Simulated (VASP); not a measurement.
# Ti (I4/mmm) in VASP: a series of runs, part 2 of 2

VASP 6.6.1. The steps go on from the part before.

### Step 3. Single point, r2SCAN (strain +0.000 along x and y, -0.015 along z)

POSCAR reads:

```
Ti
1.0
   -1.6410000000      1.6410000000      1.6163850000
    1.6410000000     -1.6410000000      1.6163850000
    1.6410000000      1.6410000000     -1.6163850000
Ti
1
Direct
    0.0000000000      0.0000000000      0.0000000000
```

INCAR.step1 reads:

```
SYSTEM = Ti
ALGO = Normal
EDIFF = 1E-4
ENCUT = 520
GGA = PE
ISMEAR = 0
LASPH = .True.
LCHARG = .False.
LREAL = .False.
LWAVE = .True.
NBANDS = 12
NELM = 100
PREC = Accurate
SIGMA = 0.15
```

INCAR.step2 reads:

```
SYSTEM = Ti
ALGO = Normal
EDIFF = 1E-7
ENCUT = 520
ISIF = 2
ISMEAR = 0
ISTART = 1
LASPH = .True.
LCHARG = .True.
LELF = .True.
LMIXTAU = .True.
LREAL = .False.
LVHAR = .True.
LWAVE = .False.
METAGGA = R2SCAN
NBANDS = 12
NELM = 100
PREC = Accurate
SIGMA = 0.15
```

KPOINTS reads:

```
k-points
0
Gamma
  20 20 20
  0 0 0
```

Potentials or basis: VASP PAW PBE potentials, release 64 (Ti_sv).

The run is started by

```console
$ cat potpaw_PBE.64/Ti_sv/POTCAR > POTCAR
$ cp INCAR.step1 INCAR
$ mpirun -np 1 vasp_std > vasp.out
$ cp INCAR.step2 INCAR
$ mpirun -np 1 vasp_std > vasp.out
```

OUTCAR:

```text
SYSTEM = Ti
   EDIFF = 1E-7
   ENCUT = 520
   ISIF = 2
   ISMEAR = 0
   ISTART = 1
   LASPH = .True.
   LREAL = .False.
   METAGGA = R2SCAN
   NELM = 100
   PREC = Accurate

 ion  position               nearest neighbor table
   1  0.000  0.000  0.000-

  LATTYP: Found a body centered tetragonal cell.
 ALAT       =     3.2820000000
 C/A-ratio  =     0.9850000000

  Lattice vectors:

 A1 = (  -1.6410000000,   1.6410000000,   1.6163850000)
 A2 = (   1.6410000000,  -1.6410000000,   1.6163850000)
 A3 = (   1.6410000000,   1.6410000000,  -1.6163850000)

Analysis of symmetry for initial positions (statically):
=====================================================================
 Subroutine PRICEL returns:
 Original cell was already a primitive cell.

 Routine SETGRP: Setting up the symmetry group for a
 body centered tetragonal supercell.

 Subroutine GETGRP returns: Found 16 space group operations
 (whereof 16 operations were pure point group operations)
 out of a pool of 16 trial point group operations.

The static configuration has the point symmetry D_4h.

Analysis of symmetry for dynamics (positions and initial velocities):
=====================================================================
[... 163 lines left out ...]

 k-point     1 :       0.0000    0.0000    0.0000
  band No.  band energies     occupation
      1     -50.8220      2.00000
      2     -25.6289      2.00000
      3     -25.6277      2.00000
      4     -25.6277      2.00000
      5       1.7607      2.00000
      6       9.1544      0.00000
      7       9.2761      0.00000
      8       9.2761      0.00000
      9      10.9362      0.00000
     10      11.0772      0.00000
     11      26.0698      0.00000
     12      26.0698      0.00000
[... 331 lines left out ...]
 k-point    24 :      -0.3500    0.0500    0.0000
  band No.  band energies     occupation
      1     -50.7220      2.00000
      2     -26.1345      2.00000
      3     -25.7878      2.00000
      4     -25.6406      2.00000
      5       4.7329      2.00000
      6       8.0812      1.10918
      7       8.3515      0.01588
      8      10.8610      0.00000
      9      11.2343      0.00000
     10      11.5181      0.00000
     11      20.3164      0.00000
     12      23.1688      0.00000

 [... further k-points ...]
[... 5 lines left out ...]
  --------------------------------------------------------------------------------------
  -------------------------------------------------------------------------------------
  Total       -0.0664453     -0.0664453     -0.1336879      0.0000000      0.0000000      0.0000000
  in kB       -6.1143845     -6.1143845    -12.3021372      0.0000000      0.0000000      0.0000000
  external PRESSURE =      -8.1769687 kB  Pullay stress =       0.0000000 kB

 VOLUME and BASIS-vectors are now :
 -----------------------------------------------------------------------------
  energy-cutoff  :      520.00
  volume of cell :       17.41
      direct lattice vectors                 reciprocal lattice vectors
    -1.641000000  1.641000000  1.616385000     0.000000000  0.304692261  0.309332244
     1.641000000 -1.641000000  1.616385000     0.304692261  0.000000000  0.309332244
     1.641000000  1.641000000 -1.616385000     0.304692261  0.304692261  0.000000000

 POSITION                                       TOTAL-FORCE (eV/Angst)
 -----------------------------------------------------------------------------------
      0.00000      0.00000      0.00000        -0.000000      0.000000     -0.000000
 -----------------------------------------------------------------------------------
    total drift:                               -0.000000      0.000000      0.000000

  FREE ENERGIE OF THE ION-ELECTRON SYSTEM (eV)
  ---------------------------------------------------
  free  energy   TOTEN  =       -12.8260622074 eV

  energy  without entropy=      -12.8007506496  energy(sigma->0) =      -12.81340643
```

OUTCAR.step1:

```text
SYSTEM = Ti
   EDIFF = 1E-4
   ENCUT = 520
   GGA = PE
   ISMEAR = 0
   LASPH = .True.
[... 579 lines left out ...]
 -----------------------------------------------------------------------------------
      0.00000      0.00000      0.00000        -0.000000      0.000000     -0.000000
 -----------------------------------------------------------------------------------
    total drift:                                0.000000      0.000000      0.000000

  FREE ENERGIE OF THE ION-ELECTRON SYSTEM (eV)
  ---------------------------------------------------
  free  energy   TOTEN  =        -7.7371313793 eV

  energy  without entropy=       -7.7106054028  energy(sigma->0) =       -7.72386839
```

OSZICAR.step1:

```text
N       E                     dE             d eps       ncg     rms          rms(c)
DAV:   1     0.865946861663E+02    0.86595E+02   -0.65216E+03 15424   0.120E+03
DAV:   2    -0.442614440150E+01   -0.91021E+02   -0.88660E+02 15704   0.297E+02
DAV:   3    -0.868684485625E+01   -0.42607E+01   -0.42094E+01 21444   0.651E+01
DAV:   4    -0.877929862620E+01   -0.92454E-01   -0.92336E-01 17192   0.844E+00
DAV:   5    -0.878159776668E+01   -0.22991E-02   -0.22991E-02 18184   0.118E+00    0.825E+00
DAV:   6    -0.772949472370E+01    0.10521E+01   -0.25074E+00 16628   0.224E+01    0.207E+00
DAV:   7    -0.772722345270E+01    0.22713E-02   -0.69871E-02 18324   0.278E+00    0.125E+00
DAV:   8    -0.773663572572E+01   -0.94123E-02   -0.34785E-02 16092   0.214E+00    0.975E-02
DAV:   9    -0.773708471478E+01   -0.44899E-03   -0.24964E-03 18464   0.466E-01    0.764E-02
DAV:  10    -0.773713137934E+01   -0.46665E-04   -0.22919E-04 16080   0.166E-01
   1 F= -.77371314E+01 E0= -.77238684E+01  d E =-.265260E-01
```

Wall time 18 min (1 thread of AMD EPYC 7R43 (Zen 3), shared host); peak memory 0.21 GiB.

What came out:

| Property | Result |
| --- | --- |
| Free energy | -12.8261 eV |
| Pressure | -0.8 GPa |
| Band gap on the k mesh | zero (bands 6 and 7 overlap by 1.83 eV) |

Stress tensor (GPa, compression positive):
```
-0.61  0.00  0.00
 0.00 -0.61  0.00
 0.00  0.00 -1.23
```

Caveat: the cell differs from its parent crystal (strain +0.000 along x and y, -0.015 along z); the PAW data sets were made with another functional, which shifts forces and pressure a little.

### Step 4. Single point, r2SCAN (strain -0.015 along x and y, +0.015 along z)

POSCAR reads:

```
Ti
1.0
   -1.6163850000      1.6163850000      1.6656150000
    1.6163850000     -1.6163850000      1.6656150000
    1.6163850000      1.6163850000     -1.6656150000
Ti
1
Direct
    0.0000000000      0.0000000000      0.0000000000
```

INCAR.step1 reads:

```
  PREC = Accurate
  ENCUT = 520
  ISMEAR = 0
  SIGMA = 0.15
  LREAL = False
  LASPH = True
  NELM = 80
  NBANDS = 12
  GGA = PE
  ALGO = Normal
  EDIFF = 1E-4
  LWAVE = True
  LCHARG = False
```

INCAR.step2 reads:

```
  PREC = Accurate
  ENCUT = 520
  EDIFF = 1E-7
  ISMEAR = 0
  SIGMA = 0.15
  LREAL = False
  LASPH = True
  NELM = 80
  ALGO = Normal
  ISIF = 2
  LWAVE = False
  LCHARG = False
  METAGGA = R2SCAN
  LMIXTAU = True
  NBANDS = 12
  ISTART = 1
```

KPOINTS reads:

```
regular mesh
0
Gamma
  20 20 20
```

The run is started by

```console
$ cat potpaw_PBE.64/Ti_sv/POTCAR > POTCAR
$ cp INCAR.step1 INCAR
$ mpirun -np 1 vasp_std > vasp.out
$ cp INCAR.step2 INCAR
$ mpirun -np 1 vasp_std > vasp.out
```

It took 15 min on 1 thread of AMD EPYC 7R43 (Zen 3), shared host; peak memory 0.21 GiB.

The run converged. Its results:

| Quantity | Value |
| --- | --- |
| Free energy | -12.8270 eV |
| Pressure | -0.8 GPa |
| Band gap on the k mesh | zero (bands 6 and 7 overlap by 1.77 eV) |

Stress tensor (GPa, compression positive):
```
-1.14  0.00  0.00
 0.00 -1.14  0.00
 0.00  0.00 -0.05
```

Levels at points of the mesh, in eV from the Fermi level:
```tsv
k point	band 4	band 5	band 6	band 7	band 8	band 9
(0.00, 0.00, 0.00)	-33.72	-6.34	1.06	1.06	1.30	2.77
(0.50, 0.00, 0.00)	-33.73	-2.58	-0.24	0.88	2.80	3.27
(0.50, 0.50, 0.00)	-33.74	-2.57	-0.52	1.10	3.09	3.33
(0.50, 0.50, 0.50)	-34.18	-2.30	-2.22	4.08	4.12	4.12
```

Caveat: the cell differs from its parent crystal (strain -0.015 along x and y, +0.015 along z); the PAW data sets were made with another functional, which shifts forces and pressure a little.

### Step 5. The runs side by side

```tsv
cell	gap on the mesh (eV)	pressure (GPa)
a = 2.814 Å, angles 108.7, 108.7, 111.1°, 1 atom	none	0.8
a = 2.828 Å, angles 109.1, 109.1, 110.3°, 1 atom	none	-0.8
a = 2.828 Å, angles 110.3, 110.3, 107.8°, 1 atom	none	-0.8
```

Alike in all rows: task single point; level r2SCAN; potentials or basis VASP PAW PBE potentials, release 64 (Ti_sv); no spin polarisation; k mesh 20 × 20 × 20; cutoff (eV) 520; smearing gaussian 0.15 eV.

Caveats: the PAW data sets were made with another functional, which shifts forces and pressure a little.

Total energies depend on the potentials used, so only differences within one code and one set of settings carry meaning.
